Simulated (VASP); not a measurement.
# CoO (Pm-3m) in VASP: a series of runs

CoO is run at these levels: PBE+U; tasks: single point.

All numbers are computed with VASP 6.6.1; they aren't measurements. Logs are shortened: lines on timing, memory, paths and dates and some standing lists are left out, and cuts for length are marked.

### Step 1. The cell of the first run

The structure is cubic, space group Pm-3m (No. 221). Conventional cell: a = 2.571 Å, b = 2.571 Å, c = 2.571 Å, α = 90.00°, β = 90.00°, γ = 90.00°. Co (site symmetry m-3m) has 8 O at 2.23 Å and 6 Co at 2.57 Å within 2.9 Å. Within 2.9 Å of O (site symmetry m-3m) lie 8 Co at 2.23 Å and 6 O at 2.57 Å.

### Step 2. Single point, PBE+U, collinear spin, ferromagnetic start

Contents of INCAR:

```
SYSTEM = CoO
PREC = Accurate ; ENCUT = 600
EDIFF = 1E-6 ; ISMEAR = 0
SIGMA = 0.05 ; LREAL = .FALSE.
LASPH = .TRUE. ; NELM = 200
ALGO = Normal ; ISIF = 2
LWAVE = .FALSE. ; LCHARG = .FALSE.
ISPIN = 2 ; MAGMOM = 2.85 0.33
LORBIT = 11 ; LMAXMIX = 4
LDAU = .TRUE. ; LDAUTYPE = 1
LDAUL = 2 -1 ; LDAUU = 4 0
LDAUJ = 0.7 0 ; LDAUPRINT = 1
GGA = PE ; NBANDS = 18
GGA_COMPAT = .FALSE.
```

Contents of KPOINTS:

```
regular mesh
0
G
  7 7 7
  0 0 0
```

Contents of POSCAR:

```
CoO
1.0
    2.5705263100      0.0000000000      0.0000000000
    0.0000000000      2.5705263100      0.0000000000
    0.0000000000      0.0000000000      2.5705263100
Co O
1 1
Direct
    0.0000000000      0.0000000000      0.0000000000
    0.5000000000      0.5000000000      0.5000000000
```

Potentials or basis: VASP PAW PBE potentials, release 64 (Co, O).

Started as:

```sh
$ cat potpaw_PBE.64/Co/POTCAR potpaw_PBE.64/O/POTCAR > POTCAR
$ mpirun -np 1 vasp_std > vasp.out
```

OUTCAR:

```text
SYSTEM = CoO
   PREC = Accurate
   ENCUT = 600
   EDIFF = 1E-6
   ISMEAR = 0
   LREAL = .FALSE.
   LASPH = .TRUE.
   NELM = 200
   ISIF = 2
   ISPIN = 2
   LORBIT = 11
   GGA = PE

 ion  position               nearest neighbor table
   1  0.000  0.000  0.000-   2 2.23   2 2.23   2 2.23   2 2.23   2 2.23   2 2.23   2 2.23   2 2.23

   2  0.500  0.500  0.500-   1 2.23   1 2.23   1 2.23   1 2.23   1 2.23   1 2.23   1 2.23   1 2.23

  LATTYP: Found a simple cubic cell.
 ALAT       =     2.5705263100

  Lattice vectors:

 A1 = (   2.5705263100,   0.0000000000,   0.0000000000)
 A2 = (   0.0000000000,   2.5705263100,   0.0000000000)
 A3 = (   0.0000000000,   0.0000000000,   2.5705263100)

Analysis of symmetry for initial positions (statically):
=====================================================================
 Subroutine PRICEL returns:
 Original cell was already a primitive cell.

 Routine SETGRP: Setting up the symmetry group for a
 simple cubic supercell.

 Subroutine GETGRP returns: Found 48 space group operations
 (whereof 48 operations were pure point group operations)
 out of a pool of 48 trial point group operations.

The static configuration has the point symmetry O_h .

Analysis of symmetry for dynamics (positions and initial velocities):
=====================================================================
 Subroutine PRICEL returns:
 Original cell was already a primitive cell.

 Routine SETGRP: Setting up the symmetry group for a
 simple cubic supercell.

 Subroutine GETGRP returns: Found 48 space group operations
 (whereof 48 operations were pure point group operations)
 out of a pool of 48 trial point group operations.

The dynamic configuration has the point symmetry O_h .

Analysis of structural, dynamic, and magnetic symmetry:
=====================================================================
 Subroutine PRICEL returns:
 Original cell was already a primitive cell.

 Routine SETGRP: Setting up the symmetry group for a
 simple cubic supercell.

 Subroutine GETGRP returns: Found 48 space group operations
 (whereof 48 operations were pure point group operations)
 out of a pool of 48 trial point group operations.

The overall configuration has the point symmetry O_h .

 Subroutine INISYM returns: Found 48 space group operations
 (whereof 48 operations are pure point group operations),
 and found     1 'primitive' translations

----------------------------------------------------------------------------------------

                                     Primitive cell

  volume of cell :      16.9850

  direct lattice vectors                    reciprocal lattice vectors
     2.570526310  0.000000000  0.000000000     0.389025390  0.000000000  0.000000000
     0.000000000  2.570526310  0.000000000     0.000000000  0.389025390  0.000000000
     0.000000000  0.000000000  2.570526310     0.000000000  0.000000000  0.389025390

  length of vectors
     2.570526310  2.570526310  2.570526310     0.389025390  0.389025390  0.389025390

  position of ions in fractional coordinates (direct lattice)
     0.000000000  0.000000000  0.000000000
     0.500000000  0.500000000  0.500000000

  ion indices of the primitive-cell ions
   primitive index   ion index
                 1           1
                 2           2

----------------------------------------------------------------------------------------

 KPOINTS: regular mesh

Automatic generation of k-mesh.
 Grid dimensions read from file:
 generate k-points for:    7    7    7

 Generating k-lattice:

  Cartesian coordinates                     Fractional coordinates (reciprocal lattice)
     0.055575056  0.000000000  0.000000000     0.142857143  0.000000000  0.000000000
[... 69 lines left out ...]
   ISMEAR =     0;   SIGMA  =   0.05  broadening in eV -4-tet -1-fermi 0-gaus
   EFERMI_NEDOS =   21; number of points for ismear=-14 and -15
   IALGO  =     38    algorithm
   IMIX   =      4    mixing-type and parameters
     AMIX     =   0.40;   BMIX     =  1.00
     AMIX_MAG =   1.60;   BMIX_MAG =  1.00
  volume/ion in A,a.u.               =       8.49        57.31
  Fermi-wavevector in a.u.,A,eV,Ry     =   1.570664  2.968124 33.565360  2.466984
  Thomas-Fermi vector in A             =   2.672363
   LORBIT       =     11    0 simple, 1 ext, 2 COOP (PROOUT), +10 PAW based schemes
 LDA+U is selected, type is set to LDAUTYPE =  1
   angular momentum for each species LDAUL =     2   -1
   U (eV)           for each species LDAUU =   4.0  0.0
   J (eV)           for each species LDAUJ =   0.7  0.0
   GGA     = PE    functional components
   LHFCALC =     F    Hartree Fock is set to
   AEXX    =    0.0000 exact exchange contribution
   IVDW    =     0    specifies the selected vdW correction
   LEPSILON=     F    determine dielectric tensor
   LRPA    =     F    only Hartree local field effects (RPA)
 spin polarized calculation
 Gauss-broadening in eV      SIGMA  =   0.05
  energy-cutoff  :      600.00
  volume of cell :       16.99
 maximum number of plane-waves:       587
 NGX is ok and might be reduce to    24

atom =   1  type =  1  l = 2

 onsite density matrix

spin component  1

  0.9998  0.0000 -0.0000  0.0000 -0.0000
  0.0000  0.9998  0.0000  0.0000 -0.0000
 -0.0000  0.0000  0.9601  0.0000  0.0000
  0.0000  0.0000  0.0000  0.9998 -0.0000
 -0.0000 -0.0000  0.0000 -0.0000  0.9601

spin component  2

  0.1161 -0.0000  0.0000 -0.0000  0.0000
 -0.0000  0.1161  0.0000 -0.0000 -0.0000
  0.0000  0.0000  0.9557  0.0000 -0.0000
 -0.0000 -0.0000  0.0000  0.1161  0.0000
  0.0000 -0.0000 -0.0000  0.0000  0.9557

 occupancies and eigenvectors

  o =  0.1161  v =  0.0000  0.0000  0.0000  0.0000  0.0000 -0.9861 -0.0079  0.0000 -0.1662  0.0000      0.0000  0.0000  0.0000  0.0000  0.0000  0.0000  0.0000  0.0000  0.0000  0.0000
  o =  0.1161  v =  0.0000  0.0000  0.0000  0.0000  0.0000  0.1664 -0.0276  0.0000 -0.9857  0.0000      0.0000  0.0000  0.0000  0.0000  0.0000  0.0000  0.0000  0.0000  0.0000  0.0000
  o =  0.1161  v =  0.0000  0.0000  0.0000  0.0000  0.0000  0.0032 -0.9996  0.0000  0.0286 -0.0000      0.0000  0.0000  0.0000  0.0000  0.0000  0.0000  0.0000  0.0000  0.0000  0.0000
  o =  0.9557  v =  0.0000  0.0000  0.0000  0.0000  0.0000 -0.0000  0.0000 -0.5280 -0.0000 -0.8493      0.0000  0.0000  0.0000  0.0000  0.0000  0.0000  0.0000  0.0000  0.0000  0.0000
  o =  0.9557  v =  0.0000  0.0000  0.0000  0.0000  0.0000  0.0000  0.0000  0.8493  0.0000 -0.5280      0.0000  0.0000  0.0000  0.0000  0.0000  0.0000  0.0000  0.0000  0.0000  0.0000
  o =  0.9601  v =  0.0000  0.0000 -0.1312 -0.0000  0.9914  0.0000  0.0000  0.0000  0.0000  0.0000      0.0000  0.0000  0.0000  0.0000  0.0000  0.0000  0.0000  0.0000  0.0000  0.0000
  o =  0.9601  v =  0.0000 -0.0000 -0.9914 -0.0000 -0.1312  0.0000  0.0000  0.0000  0.0000  0.0000      0.0000  0.0000  0.0000  0.0000  0.0000  0.0000  0.0000  0.0000  0.0000  0.0000
  o =  0.9998  v =  0.0000 -0.9996  0.0000 -0.0268  0.0000  0.0000  0.0000  0.0000  0.0000  0.0000      0.0000  0.0000  0.0000  0.0000  0.0000  0.0000  0.0000  0.0000  0.0000  0.0000
  o =  0.9998  v =  1.0000  0.0000  0.0000  0.0000  0.0000  0.0000  0.0000  0.0000  0.0000  0.0000      0.0000  0.0000  0.0000  0.0000  0.0000  0.0000  0.0000  0.0000  0.0000  0.0000
  o =  0.9998  v =  0.0000  0.0268  0.0000 -0.9996 -0.0000  0.0000  0.0000  0.0000  0.0000  0.0000      0.0000  0.0000  0.0000  0.0000  0.0000  0.0000  0.0000  0.0000  0.0000  0.0000

 number of electron      14.9999999 magnetization       3.0000210

 Free energy of the ion-electron system (eV)
  ---------------------------------------------------
  ext. energy  EPLUGINS =         0.00000000
  ---------------------------------------------------
  free energy    TOTEN  =       -11.49748050 eV

  energy without entropy =      -11.49748050  energy(sigma->0) =      -11.49748050

 E-fermi :   9.1228     XC(G=0): -13.2481

 val. band max:        8.7933918557   @ k =   0.4286   0.0000   0.0000
 cond. band min:      10.6230772111   @ k =   0.0000   0.0000   0.0000
 fundamental gap:      1.8296853554
 Fermi energy:         9.1228110363

 spin component 1

 k-point     1 :       0.0000    0.0000    0.0000
  band No.  band energies     occupation
      1     -10.9183      1.00000
      2       3.8974      1.00000
      3       3.8975      1.00000
      4       4.4842      1.00000
      5       4.4842      1.00000
      6       4.4843      1.00000
[... 396 lines left out ...]
      4       1.2705      1.00000
      5       6.6003      1.00000
      6       6.6004      1.00000
[... 10 lines left out ...]
     17      44.7078      0.00000
     18      46.2290      0.00000
 Fermi energy:         9.1228110363

 spin component 2

 k-point     1 :       0.0000    0.0000    0.0000
  band No.  band energies     occupation
      1     -10.4603      1.00000
      2       4.5983      1.00000
      3       4.5993      1.00000
      4       7.5533      1.00000
      5       7.5533      1.00000
      6       7.5533      1.00000
[... 397 lines left out ...]
      5       7.6172      1.00000
      6       7.6186      1.00000
[... 10 lines left out ...]
     17      46.9716      0.00000
     18      50.1593      0.00000

------------------------ aborting loop because EDIFF is reached ----------------------------------------

  FORCE on cell =-STRESS in cart. coord.  units (eV):
  Direction    XX          YY          ZZ          XY          YZ          ZX
  --------------------------------------------------------------------------------------
  -------------------------------------------------------------------------------------
  Total        1.9172492      1.9172492      1.9172492     -0.0000000     -0.0000000     -0.0000000
  in kB      180.8518677    180.8518677    180.8518677     -0.0000000     -0.0000000     -0.0000000
  external PRESSURE =     180.8518677 kB  Pullay stress =       0.0000000 kB

 VOLUME and BASIS-vectors are now :
 -----------------------------------------------------------------------------
  energy-cutoff  :      600.00
  volume of cell :       16.99
      direct lattice vectors                 reciprocal lattice vectors
     2.570526310  0.000000000  0.000000000     0.389025390  0.000000000  0.000000000
     0.000000000  2.570526310  0.000000000     0.000000000  0.389025390  0.000000000
     0.000000000  0.000000000  2.570526310     0.000000000  0.000000000  0.389025390

 POSITION                                       TOTAL-FORCE (eV/Angst)
 -----------------------------------------------------------------------------------
      0.00000      0.00000      0.00000         0.000000      0.000000      0.000000
      1.28526      1.28526      1.28526         0.000000      0.000000      0.000000
 -----------------------------------------------------------------------------------
    total drift:                                0.000000      0.000000     -0.000000

  FREE ENERGIE OF THE ION-ELECTRON SYSTEM (eV)
  ---------------------------------------------------
  free  energy   TOTEN  =       -11.4974804972 eV

  energy  without entropy=      -11.4974804972  energy(sigma->0) =      -11.49748050

 total charge

# of ion       s       p       d       tot
------------------------------------------
    1        0.312   0.391   7.154   7.857
    2        1.564   3.445   0.000   5.009
--------------------------------------------------
tot          1.877   3.836   7.154  12.867

 magnetization (x)

# of ion       s       p       d       tot
------------------------------------------
    1        0.012   0.017   2.658   2.687
    2        0.022   0.248   0.000   0.270
--------------------------------------------------
tot          0.034   0.265   2.658   2.957
```

It took 19 s on 1 thread of Intel Xeon 8481C, shared host; peak memory 0.16 GiB.

Results:

| Quantity | Value |
| --- | --- |
| Free energy | -11.4975 eV |
| Pressure | 18.1 GPa |
| Band gap on the k mesh | 1.83 eV (least direct gap 2.28 eV) |
| Net moment | 3.00 μB per cell |
| Site moments | Co +2.69; O +0.27 μB |
| Valence electrons inside the program's atomic spheres | Co 7.86; O 5.01 |

Eigenvalues of the final occupation matrices:
```
    site  spin  trace               eigenvalues
site 1 d     1   4.92  0.96 0.96 1.00 1.00 1.00
site 1 d     2   2.26  0.12 0.12 0.12 0.96 0.96
```

Caveat: the cell stands under pressure; an odd mesh through Γ misses points on the zone boundary, where band edges can lie; a cell with one magnetic atom can't hold antiferromagnetic order, which such compounds often take.

### Step 3. Single point, PBE+U, collinear spin, ferromagnetic start

Contents of INCAR:

```
PREC     = Accurate       # precision mode
ENCUT    = 600            # plane-wave cutoff, eV
EDIFF    = 1E-6           # SCF threshold, eV
ISMEAR   = 0              # smearing method
SIGMA    = 0.05           # smearing width, eV
LREAL    = False          # projectors in reciprocal space
LASPH    = True           # aspherical terms in the spheres
NELM     = 200            # most SCF steps
ALGO     = Normal         # electronic algorithm
ISIF     = 2              # what is computed and relaxed
LWAVE    = False          # write WAVECAR
LCHARG   = False          # write CHGCAR
ISPIN    = 2              # spin polarisation
MAGMOM   = 2.82 0.35      # initial moments
LORBIT   = 11             # projections on sites
LMAXMIX  = 4              # l up to which the mixer works
LDAU     = True           # DFT+U
LDAUTYPE = 1            
LDAUL    = 2 -1           # shell
LDAUU    = 4 0            # U, eV
LDAUJ    = 0.7 0        
LDAUPRINT= 1            
GGA      = PE             # functional
NBANDS   = 18             # bands
GGA_COMPAT= False
```

Contents of KPOINTS:

```
regular mesh
0
Gamma
  7 7 7
```

POSCAR is that of step 2.

Potentials or basis: VASP PAW PBE potentials, release 64 (Co, O).

Started as:

```sh
$ cat potpaw_PBE.64/Co/POTCAR potpaw_PBE.64/O/POTCAR > POTCAR
$ mpirun -np 1 vasp_std > vasp.out
```

Wall time 17 s (1 thread of Intel Xeon 8481C, shared host); peak memory 0.15 GiB.

Results (log left out):

```
Free energy                                           : -11.4975 eV
Pressure                                              : 18.1 GPa
Band gap on the k mesh                                : 1.83 eV (least direct gap 2.28 eV)
Net moment                                            : 3.00 μB per cell
Site moments                                          : Co +2.69; O +0.27 μB
Valence electrons inside the program's atomic spheres : Co 7.86; O 5.01
```

Levels at points of the mesh, in eV from the valence-band top:
Spin up:
```csv
k point,band 7,band 8,band 9,band 10,band 11,band 12
"(0.00, 0.00, 0.00)",-1.77,-1.77,-1.77,1.83,15.78,15.78
```
Spin down:
```csv
k point,band 2,band 3,band 4,band 5,band 6,band 7,band 8,band 9,band 10,band 11
"(0.00, 0.00, 0.00)",-4.20,-4.19,-1.24,-1.24,-1.24,2.58,2.80,2.80,2.80,15.80
```

Eigenvalues of the final occupation matrices:
| site | spin | trace | eigenvalues |
| --- | --- | --- | --- |
| site 1 d | 1 | 4.92 | 0.96 0.96 1.00 1.00 1.00 |
| site 1 d | 2 | 2.26 | 0.12 0.12 0.12 0.96 0.96 |

Caveat: the cell stands under pressure; an odd mesh through Γ misses points on the zone boundary, where band edges can lie; a cell with one magnetic atom can't hold antiferromagnetic order, which such compounds often take. The state reached can hang on the start; a lower one may exist.
